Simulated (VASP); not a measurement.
MgSi7O15 (a cell with a defect): single point with PBE

The system is MgSi7O15 (a cell with a defect).

```
Si Mg O
1.0
     0.00000    5.08139    7.09441
     5.08139    0.00000    7.09441
     5.08139    5.08139    0.00000
Si Mg O
7 1 15
Direct
  0.24445 0.25131 0.46862
  0.73846 0.75037 0.94758
  0.85632 0.71549 0.30702
  0.57767 0.16977 0.60840
  0.40942 0.86705 0.32375
  0.95401 0.29741 0.89855
  0.99738 0.97823 0.33127
  0.64072 0.42654 0.64579
  0.16542 0.19112 0.71606
  0.51612 0.79813 0.10111
  0.91396 0.85231 0.33165
  0.45550 0.22516 0.43926
  0.83953 0.78424 0.06523
  0.21818 0.83822 0.41881
  0.75706 0.35427 0.85636
  0.03479 0.11141 0.10562
  0.62932 0.71181 0.43539
  0.30494 0.10093 0.33213
  0.90486 0.51171 0.91513
  0.45465 0.35480 0.72251
  0.80062 0.15035 0.47905
  0.04624 0.47832 0.37887
  0.67075 0.92692 0.73739
```

```json
{
  "Program": "VASP 6.6.1",
  "Task": "single point",
  "Functional": "PBE",
  "Potentials or basis": "VASP PAW PBE potentials, release 64 (Si, Mg, O)",
  "Cutoff": "520 eV",
  "k mesh": "1 × 1 × 1",
  "Occupations": "fermi-dirac, width 0.01 eV",
  "Spin": "no spin polarisation",
  "Dipole correction": "no",
  "Further INCAR settings": "ALGO = Normal; EDIFF = 1e-06; NBANDS = 77"
}
```

The pressure is -2.3 GPa and the largest force is 0.117 eV/Å.

Forces on the atoms (eV/Å):
```
Si  -0.023 -0.071  0.011
Si  -0.036 -0.020  0.018
Si   0.029  0.043  0.017
Si  -0.078  0.007 -0.025
Si   0.011 -0.020 -0.034
Si  -0.007  0.100  0.048
Si  -0.031  0.016 -0.019
Mg   0.009  0.001 -0.026
O    0.016 -0.001 -0.003
O   -0.020  0.001  0.004
O    0.008  0.008  0.009
O   -0.001  0.017  0.005
O   -0.014 -0.029 -0.007
O    0.001  0.009 -0.003
O   -0.006 -0.089 -0.041
O    0.003 -0.025  0.014
O   -0.013  0.028 -0.022
O    0.017  0.015  0.003
O   -0.017  0.001 -0.027
O    0.106 -0.005  0.049
O    0.038 -0.002  0.014
O   -0.005  0.032 -0.005
O    0.012 -0.017  0.018
```

Stress tensor (GPa, compression positive):
```
 0.29  1.75 -1.48
 1.75 -2.70 -2.90
-1.48 -2.90 -4.54
```

Levels at points of the mesh, in eV from the Fermi level:
| k point | band 56 | band 57 | band 58 | band 59 | band 60 | band 61 | band 62 | band 63 | band 64 | band 65 |
| --- | --- | --- | --- | --- | --- | --- | --- | --- | --- | --- |
| (0.00, 0.00, 0.00) | -1.29 | -0.86 | -0.56 | -0.48 | -0.28 | 3.33 | 5.68 | 6.40 | 6.86 | 7.11 |

Wall time 2 min on 1 thread of Intel Xeon 8259CL (shared host), peak memory 0.57 GiB.

Caveat: the k points lie up to 0.98 Å⁻¹ apart, too coarse for converged energies, forces and pressures.
